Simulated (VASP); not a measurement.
Set up this calculation in VASP 6.6.1, as the native input.

```
Task                   : single point
Functional             : revPBE
Potentials or basis    : VASP PAW PBE potentials, release 64 (As)
Cutoff                 : 400 eV
k mesh                 : 1 × 1 × 1
Occupations            : fermi-dirac, width 0.01 eV
Spin                   : collinear spin
Starting moments       : [3.0] μB
Dipole correction      : no
Further INCAR settings : ALGO = Normal; EDIFF = 1e-06; NBANDS = 12; ISYM = 0
```

The structure of As lies in POSCAR:

```
As
1.0
   14.0000000000      0.0000000000      0.0000000000
    0.0000000000     14.4000000000      0.0000000000
    0.0000000000      0.0000000000     14.8000000000
As
1
Direct
    0.5000000000      0.5000000000      0.5000000000
```

These files were run (other wordings do the same):

INCAR

```
  ALGO = Normal
  EDIFF = 1E-6
  ENCUT = 400
  GGA = RE
  GGA_COMPAT = False
  ISIF = 2
  ISMEAR = -1
  ISPIN = 2
  ISYM = 0
  LASPH = True
  LCHARG = False
  LORBIT = 11
  LREAL = False
  LWAVE = False
  MAGMOM = 3
  NBANDS = 12
  NELM = 200
  PREC = Accurate
  SIGMA = 0.01
```

KPOINTS

```
k-points
0
Gamma
  1 1 1
```

Potentials or basis: VASP PAW PBE potentials, release 64 (As).

The run is started by

```sh
$ cat potpaw_PBE.64/As/POTCAR > POTCAR
$ mpirun -np 1 vasp_gam > vasp.out
```

Results of the run:

```
Pressure                                              : 0.0 GPa
Band gap on the k mesh                                : 2.38 eV
Net moment                                            : 3.00 μB per cell
Site moments                                          : As +1.26 μB
Valence electrons inside the program's atomic spheres : As 2.57
```

Caveat: the PAW data sets were made with another functional, which shifts forces and pressure a little.

Run time: 5.8 min on 1 thread of Intel Xeon 8481C (shared host), peak memory 1.9 GiB.
